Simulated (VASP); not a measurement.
# H24C7SO7 in VASP: a series of runs

Runs on H24C7SO7. Level: PBE+D3(BJ). Tasks: single point.

All numbers are computed with VASP 6.6.1; they aren't measurements. Logs are shortened: lines on timing, memory, paths and dates and some standing lists are left out, and cuts for length are marked.

## 1. The cell of the first run

The cell holds an amorphous packing of atoms, 39 atoms: a = 8.575 Å, b = 8.575 Å, c = 8.575 Å, α = 90.00°, β = 90.00°, γ = 90.00°.

## 2. Single point, PBE+D3(BJ)

File INCAR:

```
SYSTEM = H24C7SO7
ALGO = Normal ; EDIFF = 1E-7
ENCUT = 520 ; GGA = PE
ISIF = 2 ; ISMEAR = -1
IVDW = 12 ; LASPH = .True.
LCHARG = .False. ; LREAL = Auto
LWAVE = .False. ; NBANDS = 75
NELM = 60 ; PREC = Accurate
SIGMA = 0.05
```

File KPOINTS:

```
k-points
0
Gamma
  1 1 1
  0 0 0
```

File POSCAR:

```
H24C7SO7
1.0
    8.5748860000      0.0000000000      0.0000000000
    0.0000000000      8.5748860000      0.0000000000
    0.0000000000      0.0000000000      8.5748860000
O C S H
7 7 1 24
Direct
    0.2850688883      1.0403739584      0.2229324740
    0.9605734213      0.6141023486      0.9396617969
    0.8352702345      0.4582171848      0.5297562637
    0.2793069096      0.5943645579      0.9458531351
    0.4611101162      0.4706137858      0.1733078593
    0.7460825561      0.6049733527      0.1653490412
    0.0924265957      0.3144743005      1.0894652688
    0.3307223289      0.9862385759      0.3394362553
    0.9507914966      0.7497497269      0.8444704057
    0.9993544784      0.4346160540      0.5106170248
    0.3629827603      0.7349407212      0.9167742741
    0.4262872714      0.4397948389      0.3327042986
    0.7680988842      0.7528841084      0.2381661205
   -0.0066046743      0.2180903041      0.9960572279
    0.3922850680      0.9135467931      0.4952098144
    0.8270585569      0.7743409704      0.8231694582
    1.0722346927      0.5905092450      0.9556842225
    1.0042887707      0.8525083336      0.9010398213
    1.0075637147      0.7314330774      0.7304707606
    1.0594969632      0.5069402907      0.5986860852
    0.7849452389      0.4275116925      0.4329500500
    1.0329387202      0.3111520174      0.5314814845
    1.0388759314      0.4692838185      0.3928813630
    0.3327013034      0.7751294442      0.7990137390
    0.3322511176      0.5422325778      1.0337400017
    0.3321339115      0.8283721987      1.0001694873
    0.4901610446      0.7156467465      0.9222016607
    0.3090785697      0.3884200952      0.3381953776
    0.5671690608      0.5188207955      0.1659149744
    0.5095360300      0.3559593968      0.3837703767
    0.4267232635      0.5465046828      0.4045043601
    0.6660595736      0.7772234551      0.3116432700
    0.8277548213      0.5951597064      0.0819449303
    0.8725935964      0.7530149447      0.3130954360
    0.7790555586      0.8472539119      0.1512499021
   -0.1138898437      0.2843475800      0.9744279513
    0.1915225168      0.2610510848      1.0995780670
    0.0463899751      0.1901036861      0.8819533003
   -0.0365351234      0.1075834365      1.0560828600
```

Potentials or basis: VASP PAW PBE potentials, release 64 (O, C, S, H).

Command:

```console
cat potpaw_PBE.64/O/POTCAR potpaw_PBE.64/C/POTCAR potpaw_PBE.64/S/POTCAR potpaw_PBE.64/H/POTCAR > POTCAR
mpirun -np 1 vasp_gam > vasp.out
```

OUTCAR:

```text
SYSTEM = H24C7SO7
   EDIFF = 1E-7
   ENCUT = 520
   GGA = PE
   ISIF = 2
   ISMEAR = -1
   IVDW = 12
   LASPH = .True.
   LREAL = Auto
   NELM = 60
   PREC = Accurate
 IVDW          = 12

 ion  position               nearest neighbor table
   1  0.285  0.040  0.223-   8 1.17
   2  0.961  0.614  0.940-  17 0.99   9 1.42
   3  0.835  0.458  0.530-  21 0.97  10 1.43
   4  0.279  0.594  0.946-  25 0.99  11 1.42
   5  0.461  0.471  0.173-  29 1.00  12 1.42
   6  0.746  0.605  0.165-  33 1.00  13 1.43
   7  0.092  0.314  0.089-  37 0.97  14 1.43
   8  0.331  0.986  0.339-   1 1.17  15 1.57
   9  0.951  0.750  0.844-  16 1.10  19 1.10  18 1.11   2 1.42
  10  0.999  0.435  0.511-  20 1.10  23 1.11  22 1.11   3 1.43
  11  0.363  0.735  0.917-  24 1.10  27 1.10  26 1.11   4 1.42
  12  0.426  0.440  0.333-  28 1.10  31 1.10  30 1.10   5 1.42
  13  0.768  0.753  0.238-  32 1.10  34 1.10  35 1.10   6 1.43
  14  0.993  0.218  0.996-  36 1.10  38 1.11  39 1.11   7 1.43
  15  0.392  0.914  0.495-   8 1.57
  16  0.827  0.774  0.823-   9 1.10
  17  0.072  0.591  0.956-   2 0.99
  18  0.004  0.853  0.901-   9 1.11
  19  0.008  0.731  0.730-   9 1.10
  20  0.059  0.507  0.599-  10 1.10
[... 17 lines left out ...]
  38  0.046  0.190  0.882-  14 1.11
  39  0.963  0.108  0.056-  14 1.11

  LATTYP: Found a simple cubic cell.
 ALAT       =     8.5748860000

  Lattice vectors:

 A1 = (   8.5748860000,   0.0000000000,   0.0000000000)
 A2 = (   0.0000000000,   8.5748860000,   0.0000000000)
 A3 = (   0.0000000000,   0.0000000000,   8.5748860000)

Analysis of symmetry for initial positions (statically):
=====================================================================
 Subroutine PRICEL returns:
 Original cell was already a primitive cell.

 Routine SETGRP: Setting up the symmetry group for a
 simple cubic supercell.

 Subroutine GETGRP returns: Found  1 space group operations
 (whereof  1 operations were pure point group operations)
 out of a pool of 48 trial point group operations.

The static configuration has the point symmetry C_1 .

Analysis of symmetry for dynamics (positions and initial velocities):
=====================================================================
 Subroutine PRICEL returns:
 Original cell was already a primitive cell.

 Routine SETGRP: Setting up the symmetry group for a
 simple cubic supercell.

 Subroutine GETGRP returns: Found  1 space group operations
 (whereof  1 operations were pure point group operations)
 out of a pool of 48 trial point group operations.

The dynamic configuration has the point symmetry C_1 .

 Subroutine INISYM returns: Found  1 space group operations
 (whereof  1 operations are pure point group operations),
 and found     1 'primitive' translations

----------------------------------------------------------------------------------------

                                     Primitive cell

  volume of cell :     630.5000

  direct lattice vectors                    reciprocal lattice vectors
     8.574886000  0.000000000  0.000000000     0.116619626  0.000000000  0.000000000
     0.000000000  8.574886000  0.000000000     0.000000000  0.116619626  0.000000000
     0.000000000  0.000000000  8.574886000     0.000000000  0.000000000  0.116619626

  length of vectors
     8.574886000  8.574886000  8.574886000     0.116619626  0.116619626  0.116619626

  position of ions in fractional coordinates (direct lattice)
     0.285068888  0.040373958  0.222932474
     0.960573421  0.614102349  0.939661797
     0.835270235  0.458217185  0.529756264
     0.279306910  0.594364558  0.945853135
     0.461110116  0.470613786  0.173307859
     0.746082556  0.604973353  0.165349041
[... 31 lines left out ...]
     0.046389975  0.190103686  0.881953300
     0.963464877  0.107583437  0.056082860

  ion indices of the primitive-cell ions
   primitive index   ion index
                 1           1
                 2           2
                 3           3
                 4           4
                 5           5
                 6           6
[... 31 lines left out ...]
                38          38
                39          39

----------------------------------------------------------------------------------------

 KPOINTS: k-points

Automatic generation of k-mesh.
 Grid dimensions read from file:
 generate k-points for:    1    1    1

 Generating k-lattice:

  Cartesian coordinates                     Fractional coordinates (reciprocal lattice)
     0.116619626  0.000000000  0.000000000     1.000000000  0.000000000  0.000000000
     0.000000000  0.116619626  0.000000000     0.000000000  1.000000000  0.000000000
     0.000000000  0.000000000  0.116619626     0.000000000  0.000000000  1.000000000

  Length of vectors
     0.116619626  0.116619626  0.116619626

  Shift w.r.t. Gamma in fractional coordinates (k-lattice)
     0.000000000  0.000000000  0.000000000

 Subroutine IBZKPT returns following result:
 ===========================================

 Found      1 irreducible k-points:

 Following reciprocal coordinates:
            Coordinates               Weight
  0.000000  0.000000  0.000000      1.000000
   k-points           NKPTS =      1   k-points in BZ     NKDIM =      1   number of bands    NBANDS=     75
   number of dos      NEDOS =    301   number of ions     NIONS =     39
   total plane-waves  NPLWV = 262144
   dimension x,y,z NGX =    64 NGY =   64 NGZ =   64
   dimension x,y,z NGXF=   128 NGYF=  128 NGZF=  128
   ions per type =               7   7   1  24
   NGX,Y,Z   is equivalent  to a cutoff of  12.41, 12.41, 12.41 a.u.
   NGXF,Y,Z  is equivalent  to a cutoff of  24.82, 24.82, 24.82 a.u.
 SYSTEM =  H24C7SO7
   PREC   = accura    normal or accurate (medium, high low for compatibility)
   ISTART =      0    job   : 0-new  1-cont  2-samecut
   ICHARG =      2    charge: 1-file 2-atom 10-const
   ISPIN  =      1    spin polarized calculation?
   LNONCOLLINEAR =      F non collinear calculations
   LSORBIT =      F    spin-orbit coupling
   LASPH  =      T    aspherical Exc in radial PAW
   ENCUT  =  520.0 eV  38.22 Ry    6.18 a.u.  15.94 15.94 15.94*2*pi/ulx,y,z
   NELM   =     60;   NELMIN=  2; NELMDL= -5     # of ELM steps
   EDIFF  = 0.1E-06   stopping-criterion for ELM
   LREAL  =      T    real-space projection
   EDIFFG = 0.1E-05   stopping-criterion for IOM
   NSW    =      0    number of steps for IOM
   IBRION =     -1    ionic relax: 0-MD 1-quasi-New 2-CG
   NFREE  =      0    steps in history (QN), initial steepest desc. (CG)
   ISIF   =      2    stress and relaxation
   ISYM   =      2    0-nonsym 1-usesym 2-fastsym
   POTIM  = 0.5000    time-step for ionic-motion
   TEBEG  =    0.0;   TEEND  =   0.0 temperature during run
   PSTRESS=    0.0 pullay stress
   NELECT =     100.0000    total number of electrons
   NUPDOWN=      -1.0000    fix difference up-down
   EMIN   =  10.00;   EMAX   =-10.00  energy-range for DOS
   EFERMI =   0.00;   METHOD = LEGACY
   ISMEAR =    -1;   SIGMA  =   0.05  broadening in eV -4-tet -1-fermi 0-gaus
   EFERMI_NEDOS =   21; number of points for ismear=-14 and -15
   IALGO  =     38    algorithm
   IMIX   =      4    mixing-type and parameters
     AMIX     =   0.40;   BMIX     =  1.00
     AMIX_MAG =   1.60;   BMIX_MAG =  1.00
  volume/ion in A,a.u.               =      16.17       109.10
  Fermi-wavevector in a.u.,A,eV,Ry     =   0.886162  1.674603 10.684426  0.785283
  Thomas-Fermi vector in A             =   2.007292
   LORBIT       =      0    0 simple, 1 ext, 2 COOP (PROOUT), +10 PAW based schemes
   GGA     = PE    functional components
   LHFCALC =     F    Hartree Fock is set to
   AEXX    =    0.0000 exact exchange contribution
   IVDW    =    12    specifies the selected vdW correction
   LEPSILON=     F    determine dielectric tensor
   LRPA    =     F    only Hartree local field effects (RPA)
 non-spin polarized calculation
  energy-cutoff  :      520.00
  volume of cell :      630.50
 maximum number of plane-waves:      8536
 NGX is ok and might be reduce to    64
   NGX = 31   NGY = 31   NGZ = 31

 number of electron     100.0000004 magnetization

 Free energy of the ion-electron system (eV)
  ---------------------------------------------------
  ext. energy  EPLUGINS =         0.00000000
  ---------------------------------------------------
  free energy    TOTEN  =      -202.74455434 eV

  energy without entropy =     -202.74455434  energy(sigma->0) =     -202.74455434

 E-fermi :  -2.2969     XC(G=0):  -5.3570

 val. band max:       -3.6144569778   @ k =   0.0000   0.0000   0.0000
 cond. band min:       0.0392407166   @ k =   0.0000   0.0000   0.0000
 fundamental gap:      3.6536976944
 Fermi energy:        -2.2968992582

 k-point     1 :       0.0000    0.0000    0.0000
  band No.  band energies     occupation
      1     -26.5379      2.00000
      2     -23.2223      2.00000
      3     -22.9106      2.00000
      4     -22.8842      2.00000
      5     -22.8369      2.00000
      6     -22.7199      2.00000
[... 54 lines left out ...]
     61       3.4314      0.00000
     62       3.7420      0.00000
 [bands above 62 left out]

------------------------ aborting loop because EDIFF is reached ----------------------------------------

 Edisp (eV)   -1.16547

 E8    (eV) :    -0.2651

  FORCE on cell =-STRESS in cart. coord.  units (eV):
  Direction    XX          YY          ZZ          XY          YZ          ZX
  --------------------------------------------------------------------------------------
  -------------------------------------------------------------------------------------
  Total      -1.39085    -1.21851    -1.01206    -0.49390    -0.21237     0.23055
  in kB      -3.53433    -3.09638    -2.57176    -1.25507    -0.53965     0.58584
  external pressure =       -3.07 kB  Pullay stress =        0.00 kB

 VOLUME and BASIS-vectors are now :
 -----------------------------------------------------------------------------
  energy-cutoff  :      520.00
  volume of cell :      630.50
      direct lattice vectors                 reciprocal lattice vectors
     8.574886000  0.000000000  0.000000000     0.116619626  0.000000000  0.000000000
     0.000000000  8.574886000  0.000000000     0.000000000  0.116619626  0.000000000
     0.000000000  0.000000000  8.574886000     0.000000000  0.000000000  0.116619626

 POSITION                                       TOTAL-FORCE (eV/Angst)
 -----------------------------------------------------------------------------------
      2.44443      0.34620      1.91162        -0.209481      0.265871     -0.563916
      8.23681      5.26586      8.05749        -0.296151     -0.045192      0.056483
      7.16235      3.92916      4.54260        -0.053815      0.013100      0.013795
      2.39502      5.09661      8.11058        -0.150622      0.114239     -0.184437
      3.95397      4.03546      1.48610         0.118573      0.069443     -0.136579
      6.39757      5.18758      1.41785         0.026112     -0.145672     -0.072468
[... 31 lines left out ...]
      0.39779      1.63012      7.56265        -0.006300      0.031234      0.044540
      8.26160      0.92252      0.48090         0.009713      0.087528     -0.050218
 -----------------------------------------------------------------------------------
    total drift:                                0.005188      0.004766     -0.017741

  FREE ENERGIE OF THE ION-ELECTRON SYSTEM (eV)
  ---------------------------------------------------
  free  energy   TOTEN  =      -203.9100272889 eV

  energy  without entropy=     -203.9100272889  energy(sigma->0) =     -203.91002729
```

It took 59 s on 1 thread of Intel Xeon Platinum 8488C (Sapphire Rapids), shared host; peak memory 0.53 GiB.

Results:

```
Free energy                : -203.9100 eV
Pressure                   : -0.3 GPa
Largest force              : 1.018 eV/Å
Band gap on the k mesh     : 3.65 eV
Dispersion energy per atom : -0.030 eV
```

Forces in eV/Å, atoms in the order of the input:
```
O   -0.209  0.266 -0.564
O   -0.296 -0.045  0.056
O   -0.054  0.013  0.014
O   -0.151  0.114 -0.184
O    0.119  0.069 -0.137
O    0.026 -0.146 -0.072
O   -0.093  0.037 -0.004
C    0.345 -0.402  0.870
C   -0.029  0.146 -0.113
C    0.216 -0.031  0.040
C    0.091  0.142 -0.007
C   -0.032 -0.039  0.127
C   -0.007  0.143  0.090
C   -0.072 -0.068 -0.032
S   -0.125  0.138 -0.310
H    0.008 -0.011 -0.002
H    0.296 -0.085  0.057
H   -0.018 -0.019 -0.006
H   -0.020 -0.004  0.030
H   -0.116 -0.131 -0.131
H    0.021  0.069 -0.068
H   -0.050  0.175 -0.076
H   -0.009 -0.062  0.120
H   -0.006  0.009  0.002
H    0.102 -0.206  0.255
H    0.022 -0.052 -0.043
H   -0.064 -0.002 -0.014
H    0.009  0.017  0.003
H   -0.062 -0.042 -0.011
H    0.003 -0.007  0.015
H    0.004  0.002 -0.002
H    0.025 -0.022 -0.002
H   -0.016 -0.026  0.009
H   -0.008  0.002  0.005
H   -0.014 -0.020  0.023
H    0.015  0.000  0.015
H    0.145 -0.041  0.054
H   -0.006  0.031  0.045
H    0.010  0.088 -0.050
```

Caveat: the k points lie up to 0.73 Å⁻¹ apart.

(Continued in part 2 of 2.)
